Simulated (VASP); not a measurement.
Here is a VASP 6.6.1 calculation.

File INCAR:

```
  ALGO = Normal
  EDIFF = 1E-6
  ENCUT = 600
  GGA = PE
  GGA_COMPAT = False
  ISIF = 2
  ISMEAR = 0
  LASPH = True
  LCHARG = False
  LREAL = False
  LWAVE = False
  NBANDS = 15
  NELM = 120
  PREC = Accurate
  SIGMA = 0.1
```

Contents of KPOINTS:

```
k-points
0
Gamma
  4 4 4
```

The input POSCAR:

```
Sb2O
1.0
    4.3362649648      0.0000000000      0.0000000000
   -0.2174935129      4.5558947344      0.0000000000
   -1.9958228572     -2.2480053085      3.9245362331
Sb O
2 1
Direct
    0.7334883016      0.7756808257      0.5037302926
    0.2665116984      0.2243191743      0.4962697074
    0.5000000000      0.5000000000      0.0000000000
```

Potentials or basis: VASP PAW PBE potentials, release 64 (Sb, O).

Run with:

```console
$ cat potpaw_PBE.64/Sb/POTCAR potpaw_PBE.64/O/POTCAR > POTCAR
$ mpirun -np 1 vasp_std > vasp.out
```

**Question.** Predict the pressure.

**Answer.** 0.3 GPa.

**Question.** What does it give for the largest force?

**Answer.** 0.113 eV/Å.

**Question.** Predict the band gap on the k mesh.

**Answer.** Zero (bands 8 and 9 overlap by 0.73 eV).

Forces on the atoms (eV/Å):
```
Sb   0.006  0.094  0.062
Sb  -0.006 -0.094 -0.062
O    0.000  0.000  0.000
```

Caveat: the k points lie up to 0.41 Å⁻¹ apart, too coarse for converged energies and pressures of a metal; spin-orbit coupling is left out, which moves the levels of the heavy elements.

The PBE single point behind this (3 atoms in its input) took 55 s of wall time on one MPI rank of Intel Xeon 8481C. The host was shared with other jobs.
